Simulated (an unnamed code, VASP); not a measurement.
Two plane-wave programs on Mg5CdTe6

Contents of INCAR:

```
SYSTEM = Mg5CdTe6
ALGO     = Normal         ! electronic algorithm
EDIFF    = 1E-6           ! SCF threshold, eV
EDIFFG   = -0.01          ! ionic threshold
ENCUT    = 600            ! plane-wave cutoff, eV
GGA      = PE             ! functional
IBRION   = 2              ! ionic algorithm
ISIF     = 3              ! what is computed and relaxed
ISMEAR   = 0              ! smearing method
LASPH    = .True.         ! aspherical terms in the spheres
LCHARG   = .False.        ! write CHGCAR
LREAL    = .False.        ! projectors in reciprocal space
LWAVE    = .False.        ! write WAVECAR
NELM     = 80             ! most SCF steps
NSW      = 100            ! ionic steps
PREC     = Accurate       ! precision mode
SIGMA    = 0.02           ! smearing width, eV
```

The input KPOINTS:

```
k-points
0
Gamma
  6 6 2
  0 0 0
```

The input POSCAR:

```
Mg5CdTe6
1.0
    4.6069360673      0.0000000000      0.0000000000
    0.0000000000      4.6069360673      0.0000000000
    0.0000000000      0.0000000000     19.5164842424
Mg Cd Te
5 1 6
Direct
    0.0000000000      0.0000000000      0.8318045736
    0.5000000000      0.5000000000      0.6660123963
    0.0000000000      0.0000000000      0.5000000000
    0.5000000000      0.5000000000      0.3339876037
    0.0000000000      0.0000000000      0.1681954264
    0.5000000000      0.5000000000      0.0000000000
    0.5000000000      0.0000000000      0.5830080096
    0.0000000000      0.5000000000      0.4169919904
    0.5000000000      0.0000000000      0.2509872225
    0.0000000000      0.5000000000      0.0860791007
    0.5000000000      0.0000000000      0.9139208993
    0.0000000000      0.5000000000      0.7490127775
```

Input for the unnamed code:

```yaml
crystal:
  lattice:
    - [4.6069360673, 0.0, 0.0]
    - [0.0, 4.6069360673, 0.0]
    - [0.0, 0.0, 19.5164842424]
  atoms:
    - { symbol: Mg, position: [0.0, 0.0, 0.8318045736] }
    - { symbol: Mg, position: [0.5, 0.5, 0.6660123963] }
    - { symbol: Mg, position: [0.0, 0.0, 0.5] }
    - { symbol: Mg, position: [0.5, 0.5, 0.3339876037] }
    - { symbol: Mg, position: [0.0, 0.0, 0.1681954264] }
    - { symbol: Cd, position: [0.5, 0.5, 0.0] }
    - { symbol: Te, position: [0.5, 0.0, 0.5830080096] }
    - { symbol: Te, position: [0.0, 0.5, 0.4169919904] }
    - { symbol: Te, position: [0.5, 0.0, 0.2509872225] }
    - { symbol: Te, position: [0.0, 0.5, 0.0860791007] }
    - { symbol: Te, position: [0.5, 0.0, 0.9139208993] }
    - { symbol: Te, position: [0.0, 0.5, 0.7490127775] }
basis:
  ecutwfc: 420
kpoints:
  mp_grid: { grid: [6, 6, 2] }
hamiltonian:
  xc: pbe
scf:
  occupations: { method: gaussian, width: 0.02 }
output:
  forces: true
  stress: true
  eigenvalues: true
relax:
  adjacent_minimum: "off"
  f_tol: 0.01
  max_steps: 80
  cell: { stress_tol: 0.05 }
```

Alike in both runs: task relaxation of cell and atoms; functional PBE; k mesh 6 × 6 × 2; occupations gaussian, width 0.02 eV; no spin polarisation.

|  | VASP | unnamed code |
| --- | --- | --- |
| version | VASP 6.6.1 | unnamed code |
| potentials or method | VASP PAW PBE potentials, release 64 (Mg, Cd, Te) | scalar-relativistic, plane waves, PAW |
| plane-wave cutoff (eV) | 600 | 420 |
| valence electrons in the cell | 58 | 166 |

```csv
,VASP,unnamed code,unnamed code less VASP
"gap on the k mesh at the Fermi level, each at its own relaxed structure (eV)",1.90,1.90,+0.005
relaxed volume (Å³/atom),34.76,34.77,+0.003
relaxed length of the cell vector where the two differ most in proportion (Å),19.532,19.547,+0.0151
```

VASP's potentials hold 58 valence electrons a cell and the unnamed code's 166, so a difference there can come from the potentials and not from the codes.

Spin-orbit coupling is off throughout.

How long it took:

- unnamed code: 8.9 min of wall time on 1 thread of an Intel Xeon at 2.5 GHz (Skylake/Cascade Lake), started by `dft run input.yaml --threads 1 --pin off --max-ram 2560MiB --backend cpu --events-out ev --progress --plain --runs-dir out`.

Each run was timed once on a host shared with other jobs, which can slow it. The unnamed code's time covers its whole relaxation, of 4 steps. The unnamed code was a development build. These times show the scale of the cost.
